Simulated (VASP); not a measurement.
Crystal: BiTe.

```
Bi Te
1.0
     0.00000    3.29208    3.29208
     3.29208    0.00000    3.29208
     3.29208    3.29208    0.00000
Bi Te
1 1
Direct
  0.00000 0.00000 0.00000
  0.75000 0.75000 0.75000
```

```yaml
Program: VASP 6.6.1
Task: relaxation of cell and atoms
Functional: r2SCAN
Potentials_or_basis: VASP PAW PBE potentials, release 64 (Bi_d, Te)
Cutoff: 600 eV
k_mesh: 4 × 4 × 4
Occupations: gaussian, width 0.1 eV
Spin: no spin polarisation
```

At the start: pressure 15.2 GPa; volume 35.68 Å³/atom.

**Question.** How do energy, volume and symmetry change on relaxing?

**Answer.** Over 3 steps the energy falls by 412.9 meV/atom and the volume is 46.78 Å³/atom (+31.1 %); space group F-43m (No. 216, to 0.1 Å) before and after.

Step by step:
```
step  energy change (eV)  largest force (eV/Å)  pressure (GPa)  volume (Å³)
   1              0.0000                0.0000           15.25        71.36
   2             -0.5710                0.0000           -3.66       112.49
   3             -0.8259                0.0000            0.04        93.57
```

Final structure:
```
Bi Te
1.0
     0.00000    3.60326    3.60326
     3.60326    0.00000    3.60326
     3.60326    3.60326    0.00000
Bi Te
1 1
Direct
  0.00000 0.00000 0.00000
  0.75000 0.75000 0.75000
```

Caveat: the k points lie up to 0.38 Å⁻¹ apart in the final cell, too coarse for converged energies and pressures of a metal; the volume moved by over 15 % at a fixed basis, so the end points are rough; the PAW data sets were made with another functional, which shifts forces and pressure a little; an odd number of electrons without spin polarisation forces a metal; a magnetic or distorted state may lie lower.

A run of the r2SCAN cell relaxation behind this (2 atoms in its input) took 2.4 min on one MPI rank of AMD EPYC 9R45 (Zen 5). Command: `mpirun -np 1 vasp_std > vasp.out`. The host was shared with other jobs.
